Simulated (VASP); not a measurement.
# W5C (P6/mmm) in VASP: notebook

The runs below take W5C through single point, with PBE.

Everything below comes from runs of VASP 6.6.1. Logs are shortened: lines on timing, memory, paths and dates and some standing lists are left out, and cuts for length are marked.

### Step 1. The cell of the first run

Symmetry: P6/mmm, No. 191, hexagonal system. Conventional cell: a = 4.598 Å, b = 4.598 Å, c = 5.026 Å, α = 90.00°, β = 90.00°, γ = 120.00°. Within 3.3 Å of W (site symmetry 3m) lie 8 W at 2.51 to 2.94 Å and 3 C at 2.94 Å. Within 3.3 Å of W (site symmetry 6/mmm) lie 2 C at 2.51 Å and 12 W at 2.94 Å. Within 3.3 Å of C (site symmetry 6/mmm) lie 14 W at 2.51 to 2.94 Å.

The cell was generated, and may not be a known phase.

### Step 2. Single point, PBE

Input file INCAR:

```
  PREC = Accurate
  ENCUT = 600
  EDIFF = 1E-6
  ISMEAR = 0
  SIGMA = 0.2
  LREAL = False
  LASPH = True
  NELM = 120
  ALGO = Normal
  ISIF = 2
  LWAVE = False
  LCHARG = False
  GGA = PE
  NBANDS = 46
  GGA_COMPAT = False
```

Input file KPOINTS:

```
regular mesh
0
Gamma
  4 4 3
```

Input file POSCAR:

```
W5C
1.0
    4.5980997807      0.0000000000      0.0000000000
   -2.2990498904      3.9820712192      0.0000000000
    0.0000000000      0.0000000000      5.0257495591
W C
5 1
Direct
    0.3333333333      0.6666666667      0.2495828163
    0.6666666667      0.3333333333      0.2495828163
    0.6666666667      0.3333333333      0.7504171837
    0.3333333333      0.6666666667      0.7504171837
    0.0000000000      0.0000000000      0.5000000000
    0.0000000000      0.0000000000      0.0000000000
```

Potentials or basis: VASP PAW PBE potentials, release 64 (W_sv, C).

On the command line:

```sh
$ cat potpaw_PBE.64/W_sv/POTCAR potpaw_PBE.64/C/POTCAR > POTCAR
$ mpirun -np 1 vasp_std > vasp.out
```

OUTCAR:

```text
PREC = Accurate
   ENCUT = 600
   EDIFF = 1E-6
   ISMEAR = 0
   LREAL = False
   LASPH = True
   NELM = 120
   ISIF = 2
   GGA = PE

 ion  position               nearest neighbor table
   1  0.333  0.667  0.250-   4 2.51   4 2.52   2 2.65   2 2.65   2 2.65   5 2.94   5 2.94   5 2.94

   2  0.667  0.333  0.250-   3 2.51   3 2.52   1 2.65   1 2.65   1 2.65   5 2.94   5 2.94   5 2.94

   3  0.667  0.333  0.750-   2 2.51   2 2.52   4 2.65   4 2.65   4 2.65   5 2.94   5 2.94   5 2.94

   4  0.333  0.667  0.750-   1 2.51   1 2.52   3 2.65   3 2.65   3 2.65   5 2.94   5 2.94   5 2.94

   5  0.000  0.000  0.500-   6 2.51   6 2.51   3 2.94   4 2.94   1 2.94   2 2.94   2 2.94   3 2.94
                             1 2.94   4 2.94   2 2.94   3 2.94   1 2.94   4 2.94
   6  0.000  0.000  0.000-   5 2.51   5 2.51

  LATTYP: Found a hexagonal cell.
 ALAT       =     4.5980997807
 C/A-ratio  =     1.0930057630

  Lattice vectors:

 A1 = (   4.5980997807,   0.0000000000,   0.0000000000)
 A2 = (  -2.2990498904,   3.9820712192,   0.0000000000)
 A3 = (   0.0000000000,   0.0000000000,   5.0257495591)

Analysis of symmetry for initial positions (statically):
=====================================================================
 Subroutine PRICEL returns:
 Original cell was already a primitive cell.

 Routine SETGRP: Setting up the symmetry group for a
 hexagonal supercell.

 Subroutine GETGRP returns: Found 24 space group operations
 (whereof 24 operations were pure point group operations)
 out of a pool of 24 trial point group operations.

The static configuration has the point symmetry D_6h.

Analysis of symmetry for dynamics (positions and initial velocities):
=====================================================================
 Subroutine PRICEL returns:
 Original cell was already a primitive cell.

 Routine SETGRP: Setting up the symmetry group for a
 hexagonal supercell.

 Subroutine GETGRP returns: Found 24 space group operations
 (whereof 24 operations were pure point group operations)
 out of a pool of 24 trial point group operations.

The dynamic configuration has the point symmetry D_6h.

 Subroutine INISYM returns: Found 24 space group operations
 (whereof 24 operations are pure point group operations),
 and found     1 'primitive' translations

----------------------------------------------------------------------------------------

                                     Primitive cell

  volume of cell :      92.0213

  direct lattice vectors                    reciprocal lattice vectors
     4.598099781  0.000000000  0.000000000     0.217481144  0.125562797  0.000000000
    -2.299049890  3.982071219  0.000000000     0.000000000  0.251125594  0.000000000
     0.000000000  0.000000000  5.025749559     0.000000000  0.000000000  0.198975295

  length of vectors
     4.598099781  4.598099781  5.025749559     0.251125594  0.251125594  0.198975295

  position of ions in fractional coordinates (direct lattice)
     0.333333333  0.666666667  0.249582816
     0.666666667  0.333333333  0.249582816
     0.666666667  0.333333333  0.750417184
     0.333333333  0.666666667  0.750417184
     0.000000000  0.000000000  0.500000000
     0.000000000  0.000000000  0.000000000

  ion indices of the primitive-cell ions
   primitive index   ion index
                 1           1
                 2           2
                 3           3
                 4           4
                 5           5
                 6           6

----------------------------------------------------------------------------------------

 KPOINTS: regular mesh

Automatic generation of k-mesh.
 Grid dimensions read from file:
 generate k-points for:    4    4    3

 Generating k-lattice:

  Cartesian coordinates                     Fractional coordinates (reciprocal lattice)
     0.054370286  0.031390699  0.000000000     0.250000000  0.000000000  0.000000000
     0.000000000  0.062781398  0.000000000     0.000000000  0.250000000  0.000000000
     0.000000000  0.000000000  0.066325098     0.000000000  0.000000000  0.333333333

  Length of vectors
     0.062781398  0.062781398  0.066325098

  Shift w.r.t. Gamma in fractional coordinates (k-lattice)
     0.000000000  0.000000000  0.000000000

 Subroutine IBZKPT returns following result:
 ===========================================

 Found      8 irreducible k-points:

 Following reciprocal coordinates:
            Coordinates               Weight
  0.000000  0.000000  0.000000      1.000000
  0.250000  0.000000  0.000000      6.000000
  0.500000  0.000000  0.000000      3.000000
  0.250000  0.250000  0.000000      6.000000
  0.000000  0.000000  0.333333      2.000000
  0.250000  0.000000  0.333333     12.000000
  0.500000  0.000000  0.333333      6.000000
  0.250000  0.250000  0.333333     12.000000
   k-points           NKPTS =      8   k-points in BZ     NKDIM =      8   number of bands    NBANDS=     46
   number of dos      NEDOS =    301   number of ions     NIONS =      6
   total plane-waves  NPLWV =  64000
   dimension x,y,z NGX =    40 NGY =   40 NGZ =   40
   dimension x,y,z NGXF=    80 NGYF=   80 NGZF=   80
   ions per type =               5   1
   NGX,Y,Z   is equivalent  to a cutoff of  14.46, 14.46, 13.23 a.u.
   NGXF,Y,Z  is equivalent  to a cutoff of  28.92, 28.92, 26.46 a.u.
 SYSTEM =  unknown system
   PREC   = accura    normal or accurate (medium, high low for compatibility)
   ISTART =      0    job   : 0-new  1-cont  2-samecut
   ICHARG =      2    charge: 1-file 2-atom 10-const
   ISPIN  =      1    spin polarized calculation?
   LNONCOLLINEAR =      F non collinear calculations
   LSORBIT =      F    spin-orbit coupling
   LASPH  =      T    aspherical Exc in radial PAW
   ENCUT  =  600.0 eV  44.10 Ry    6.64 a.u.   9.18  9.18 10.04*2*pi/ulx,y,z
   NELM   =    120;   NELMIN=  2; NELMDL= -5     # of ELM steps
   EDIFF  = 0.1E-05   stopping-criterion for ELM
   LREAL  =      F    real-space projection
   EDIFFG = 0.1E-04   stopping-criterion for IOM
   NSW    =      0    number of steps for IOM
   IBRION =     -1    ionic relax: 0-MD 1-quasi-New 2-CG
   NFREE  =      0    steps in history (QN), initial steepest desc. (CG)
   ISIF   =      2    stress and relaxation
   ISYM   =      2    0-nonsym 1-usesym 2-fastsym
   POTIM  = 0.5000    time-step for ionic-motion
   TEBEG  =    0.0;   TEEND  =   0.0 temperature during run
   PSTRESS=    0.0 pullay stress
   NELECT =      74.0000    total number of electrons
   NUPDOWN=      -1.0000    fix difference up-down
   EMIN   =  10.00;   EMAX   =-10.00  energy-range for DOS
   EFERMI =   0.00;   METHOD = LEGACY
   ISMEAR =     0;   SIGMA  =   0.20  broadening in eV -4-tet -1-fermi 0-gaus
   EFERMI_NEDOS =   21; number of points for ismear=-14 and -15
   IALGO  =     38    algorithm
   IMIX   =      4    mixing-type and parameters
     AMIX     =   0.40;   BMIX     =  1.00
     AMIX_MAG =   1.60;   BMIX_MAG =  1.00
  volume/ion in A,a.u.               =      15.34       103.50
  Fermi-wavevector in a.u.,A,eV,Ry     =   1.522379  2.876878 31.533358  2.317636
  Thomas-Fermi vector in A             =   2.630966
   LORBIT       =      0    0 simple, 1 ext, 2 COOP (PROOUT), +10 PAW based schemes
   GGA     = PE    functional components
   LHFCALC =     F    Hartree Fock is set to
   AEXX    =    0.0000 exact exchange contribution
   IVDW    =     0    specifies the selected vdW correction
   LEPSILON=     F    determine dielectric tensor
   LRPA    =     F    only Hartree local field effects (RPA)
 non-spin polarized calculation
 Gauss-broadening in eV      SIGMA  =   0.20
  energy-cutoff  :      600.00
  volume of cell :       92.02
 maximum number of plane-waves:      3086
 NGX is ok and might be reduce to    40

 number of electron      73.9999996 magnetization

 Free energy of the ion-electron system (eV)
  ---------------------------------------------------
  ext. energy  EPLUGINS =         0.00000000
  ---------------------------------------------------
  free energy    TOTEN  =       -66.03227894 eV

  energy without entropy =      -65.91190160  energy(sigma->0) =      -65.97209027

 E-fermi :  10.2409     XC(G=0): -13.1296

 val. band max:       10.1904278908   @ k =   0.5000   0.0000   0.3333
 cond. band min:      10.4030229020   @ k =   0.0000   0.0000   0.3333
 fundamental gap:      0.2125950112
 Fermi energy:        10.2408768366

 k-point     1 :       0.0000    0.0000    0.0000
  band No.  band energies     occupation
      1     -64.2205      2.00000
      2     -63.7321      2.00000
      3     -63.6023      2.00000
      4     -63.5653      2.00000
      5     -63.4372      2.00000
      6     -29.0358      2.00000
[... 38 lines left out ...]
     45      13.2980      0.00000
     46      13.2980      0.00000

 k-point     2 :       0.2500    0.0000    0.0000
  band No.  band energies     occupation
      1     -64.2193      2.00000
      2     -63.7167      2.00000
      3     -63.6193      2.00000
      4     -63.5491      2.00000
      5     -63.4537      2.00000
      6     -29.0310      2.00000
[... 38 lines left out ...]
     45      13.5279      0.00000
     46      13.5426      0.00000

 k-point     3 :       0.5000    0.0000    0.0000
  band No.  band energies     occupation
      1     -64.2182      2.00000
      2     -63.6909      2.00000
      3     -63.6465      2.00000
      4     -63.5229      2.00000
      5     -63.4802      2.00000
      6     -29.0098      2.00000
[... 38 lines left out ...]
     45      13.1934      0.00000
     46      14.0077      0.00000

 k-point     4 :       0.2500    0.2500    0.0000
  band No.  band energies     occupation
      1     -64.2182      2.00000
      2     -63.6907      2.00000
      3     -63.6468      2.00000
      4     -63.5229      2.00000
      5     -63.4802      2.00000
      6     -28.9988      2.00000
[... 38 lines left out ...]
     45      13.2728      0.00000
     46      13.7225      0.00000

 k-point     5 :       0.0000    0.0000    0.3333
  band No.  band energies     occupation
      1     -64.2202      2.00000
      2     -63.6910      2.00000
      3     -63.6074      2.00000
      4     -63.5614      2.00000
      5     -63.4788      2.00000
      6     -28.6037      2.00000
[... 38 lines left out ...]
     45      12.6366      0.00000
     46      13.5083      0.00000

 k-point     6 :       0.2500    0.0000    0.3333
  band No.  band energies     occupation
      1     -64.2192      2.00000
      2     -63.6753      2.00000
      3     -63.5914      2.00000
      4     -63.5783      2.00000
      5     -63.4954      2.00000
      6     -28.6363      2.00000
[... 38 lines left out ...]
     45      12.8808      0.00000
     46      12.9426      0.00000

 k-point     7 :       0.5000    0.0000    0.3333
  band No.  band energies     occupation
      1     -64.2182      2.00000
      2     -63.6493      2.00000
      3     -63.6053      2.00000
      4     -63.5652      2.00000
      5     -63.5221      2.00000
      6     -28.6370      2.00000
[... 38 lines left out ...]
     45      12.6478      0.00000
     46      12.8314      0.00000

 k-point     8 :       0.2500    0.2500    0.3333
  band No.  band energies     occupation
      1     -64.2182      2.00000
      2     -63.6491      2.00000
      3     -63.6055      2.00000
      4     -63.5651      2.00000
      5     -63.5221      2.00000
      6     -28.6344      2.00000
[... 38 lines left out ...]
     45      13.0995      0.00000
     46      13.3474      0.00000

------------------------ aborting loop because EDIFF is reached ----------------------------------------

  FORCE on cell =-STRESS in cart. coord.  units (eV):
  Direction    XX          YY          ZZ          XY          YZ          ZX
  --------------------------------------------------------------------------------------
  -------------------------------------------------------------------------------------
  Total        0.2872714      0.2872714      0.6666077     -0.0000000      0.0000000      0.0000000
  in kB        5.0016669      5.0016669     11.6062687     -0.0000000      0.0000000      0.0000000
  external PRESSURE =       7.2032009 kB  Pullay stress =       0.0000000 kB

 VOLUME and BASIS-vectors are now :
 -----------------------------------------------------------------------------
  energy-cutoff  :      600.00
  volume of cell :       92.02
      direct lattice vectors                 reciprocal lattice vectors
     4.598099781  0.000000000  0.000000000     0.217481144  0.125562797  0.000000000
    -2.299049890  3.982071219  0.000000000     0.000000000  0.251125594  0.000000000
     0.000000000  0.000000000  5.025749559     0.000000000  0.000000000  0.198975295

 POSITION                                       TOTAL-FORCE (eV/Angst)
 -----------------------------------------------------------------------------------
     -0.00000      2.65471      1.25434        -0.000000      0.000000      0.006562
      2.29905      1.32736      1.25434         0.000000     -0.000000      0.006562
      2.29905      1.32736      3.77141         0.000000     -0.000000     -0.006562
     -0.00000      2.65471      3.77141        -0.000000      0.000000     -0.006562
      0.00000      0.00000      2.51287         0.000000      0.000000      0.000000
      0.00000      0.00000      0.00000         0.000000      0.000000      0.000000
 -----------------------------------------------------------------------------------
    total drift:                                0.000000     -0.000000      0.000000

  FREE ENERGIE OF THE ION-ELECTRON SYSTEM (eV)
  ---------------------------------------------------
  free  energy   TOTEN  =       -66.0322789419 eV

  energy  without entropy=      -65.9119016008  energy(sigma->0) =      -65.97209027
```

Run time: 41 s. Hardware: 1 thread of Intel Xeon 8481C, shared host; peak memory 0.25 GiB.

Results:

* Free energy: -66.0323 eV
* Pressure: 0.7 GPa
* Largest force: 0.007 eV/Å
* Band gap on the k mesh: zero (bands 37 and 38 overlap by 0.40 eV)

Forces on the atoms (eV/Å):
```
W    0.000  0.000  0.007
W    0.000  0.000  0.007
W    0.000  0.000 -0.007
W    0.000  0.000 -0.007
W    0.000  0.000  0.000
C    0.000  0.000  0.000
```

Stress tensor (GPa, compression positive):
```
0.50 0.00 0.00
0.00 0.50 0.00
0.00 0.00 1.16
```

Levels at points of the mesh, in eV from the Fermi level:
```tsv
k point	band 34	band 35	band 36	band 37	band 38	band 39	band 40	band 41
(0.00, 0.00, 0.00)	-1.74	-1.74	0.26	0.26	0.48	0.48	0.63	0.80
(0.50, 0.00, 0.00)	-1.58	-1.49	-0.56	0.22	0.32	0.81	0.83	1.66
```

Caveat: the k points lie up to 0.42 Å⁻¹ apart; spin-orbit coupling is left out, which moves the levels of the heavy elements.

### Step 3. Single point, PBE

This run uses another cell than the first one, of 22.60 Å³/atom.

INCAR is that of step 2.

KPOINTS is that of step 2.

Input file POSCAR:

```
W5C
1.0
    5.0200050611      0.0000000034      0.0000000000
   -2.5100025335      4.3474519084      0.0000000000
    0.0000000000      0.0000000000      6.2145548726
W C
5 1
Direct
    0.0000000000      0.0000000000      0.8028333078
    0.0000000000      0.0000000000      0.1971666922
    0.5000000000      0.0000000000      0.5000000000
    0.0000000000      0.5000000000      0.5000000000
    0.5000000000      0.5000000000      0.5000000000
    0.0000000000      0.0000000000      0.5000000000
```

Potentials or basis: VASP PAW PBE potentials, release 64 (W_sv, C).

On the command line:

```sh
$ cat potpaw_PBE.64/W_sv/POTCAR potpaw_PBE.64/C/POTCAR > POTCAR
$ mpirun -np 1 vasp_std > vasp.out
```

Wall time 78 s (1 thread of Intel Xeon (Emerald Rapids), shared host); peak memory 0.28 GiB.

Results (log left out):

| Property | Result |
| --- | --- |
| Free energy | -60.3688 eV |
| Pressure | 0.5 GPa |
| Largest force | 0.100 eV/Å |
| Band gap on the k mesh | zero (bands 37 and 38 overlap by 0.65 eV) |

Forces on the atoms (eV/Å):
```
W    0.000  0.000 -0.100
W    0.000  0.000  0.100
W    0.000  0.000  0.000
W    0.000  0.000  0.000
W    0.000  0.000  0.000
C    0.000  0.000  0.000
```

Stress tensor (GPa, compression positive):
```
0.57 0.00 0.00
0.00 0.57 0.00
0.00 0.00 0.47
```

Levels at points of the mesh, in eV from the Fermi level:
| k point | band 34 | band 35 | band 36 | band 37 | band 38 | band 39 | band 40 | band 41 |
| --- | --- | --- | --- | --- | --- | --- | --- | --- |
| (0.00, 0.00, 0.00) | -0.87 | -0.87 | 0.45 | 0.45 | 0.69 | 0.69 | 1.26 | 2.28 |
| (0.50, 0.00, 0.00) | -0.89 | -0.76 | -0.57 | -0.37 | -0.20 | -0.10 | 0.86 | 0.89 |

Caveat: the k points lie up to 0.36 Å⁻¹ apart, too coarse for converged energies and pressures of a metal; spin-orbit coupling is left out, which moves the levels of the heavy elements.

[end of part 1 of 2]

The gap in the log of VASP goes by the Fermi energy; the results here count the filled bands.